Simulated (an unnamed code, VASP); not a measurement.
## Two plane-wave programs on Y2CF2

Contents of POSCAR:

```
Y2CF2
1.0
    3.6642918298      0.0000000000      0.0000000000
   -1.8321459149      3.1733698115      0.0000000000
    0.0000000000      0.0000000000      6.3208771579
Y C F
2 1 2
Direct
    0.3333333333      0.6666666667      0.2141676581
    0.6666666667      0.3333333333      0.7858323419
    0.0000000000      0.0000000000      0.0000000000
    0.3333333333      0.6666666667      0.6126078578
    0.6666666667      0.3333333333      0.3873921422
```

Contents of INCAR.step1:

```
SYSTEM = Y2CF2
PREC = Accurate ; ENCUT = 520
EDIFF = 1E-5 ; ISMEAR = 0
SIGMA = 0.01 ; LREAL = .FALSE.
LASPH = .TRUE. ; NELM = 80
ALGO = Normal ; ISIF = 2
LWAVE = .TRUE. ; LCHARG = .FALSE.
GGA = PE ; NBANDS = 28
KPAR = 4
```

Contents of INCAR.step2:

```
SYSTEM = Y2CF2
PREC = Accurate ; ENCUT = 520
EDIFF = 1E-6 ; ISMEAR = 0
SIGMA = 0.01 ; LREAL = .FALSE.
LASPH = .TRUE. ; NELM = 80
ALGO = Normal ; ISIF = 2
LWAVE = .FALSE. ; LCHARG = .FALSE.
METAGGA = R2SCAN ; LHFCALC = .TRUE.
AEXX = 0.1 ; LMIXTAU = .TRUE.
PRECFOCK = Fast ; ISTART = 1
NBANDS = 28 ; KPAR = 4
```

KPOINTS

```
regular mesh
0
G
  6 6 2
  0 0 0
```

Input for the unnamed code:

```yaml
crystal:
  lattice:
    - [3.6642918298, 0.0, 0.0]
    - [-1.8321459149, 3.1733698115, 0.0]
    - [0.0, 0.0, 6.3208771579]
  atoms:
    - { symbol: "Y", position: [0.3333333333, 0.6666666667, 0.2141676581] }
    - { symbol: "Y", position: [0.6666666667, 0.3333333333, 0.7858323419] }
    - { symbol: C, position: [0.0, 0.0, 0.0] }
    - { symbol: F, position: [0.3333333333, 0.6666666667, 0.6126078578] }
    - { symbol: F, position: [0.6666666667, 0.3333333333, 0.3873921422] }
kpoints:
  mp_grid: { grid: [6, 6, 2] }
  band_path:
    path:
      - [0.0, 0.0, 0.0]
      - [0.5, 0.0, 0.0]
      - [0.3333333333, 0.3333333333, 0.0]
      - [0.0, 0.0, 0.5]
      - [0.5, 0.0, 0.5]
      - [0.3333333333, 0.3333333333, 0.5]
      - [-0.046875, 0.046875, 0.307292]
      - [0.0, 0.5, 0.0]
    npoints: 1
hamiltonian:
  xc: r2scanh
scf:
  occupations: { method: fixed }
  n_extra_bands: 5
output:
  forces: true
  stress: true
  eigenvalues: true
```

Alike in both runs: task single point; functional r2SCANh; k mesh 6 × 6 × 2; no spin polarisation.

|  | VASP | unnamed code |
| --- | --- | --- |
| version | VASP 6.6.1 | unnamed code |
| potentials or method | VASP PAW PBE potentials, release 64 (Y_sv, C, F) | plane waves, PAW |
| plane-wave cutoff (eV) | 520 | 500 |
| occupations | gaussian, width 0.01 eV | fixed |
| valence electrons in the cell | 40 | 40 |

The unnamed code gave:

| Property | Result |
| --- | --- |
| gap on the k mesh at the Fermi level (eV) | 1.99 |
| pressure (GPa) | -0.5 |
| traceless stress, the component that is largest in VASP (GPa) | -0.22 |
| rms of the force components (eV/Å) | 0.010 |

Task: Which values does VASP return?

Result: gap on the k mesh at the Fermi level (eV): 2.00; pressure (GPa): -0.6; traceless stress, the component that is largest in VASP (GPa): -0.23; rms of the force components (eV/Å): 0.016.

VASP's potentials were made for PBE, not for r2SCANh. Atom by atom the forces differ by 0.007 eV/Å (rms over components). The unnamed code's warnings: stress exchange threshold loose, stress scf threshold loose.

The k mesh is coarse, so the values compare programs but aren't converged.

Run times:

- unnamed code: 40 s of wall time on 4 threads of an Intel Xeon Platinum 8488C (Sapphire Rapids), started by `dft run input.yaml --threads 4 --pin off --max-ram 9216MiB --backend cpu --events-out ev --progress --plain --runs-dir out`.

Each time is that of a single run on a host shared with other jobs, which can slow it. A run may also have computed things that aren't shown. The unnamed code was a development build. These times show the scale of the cost.
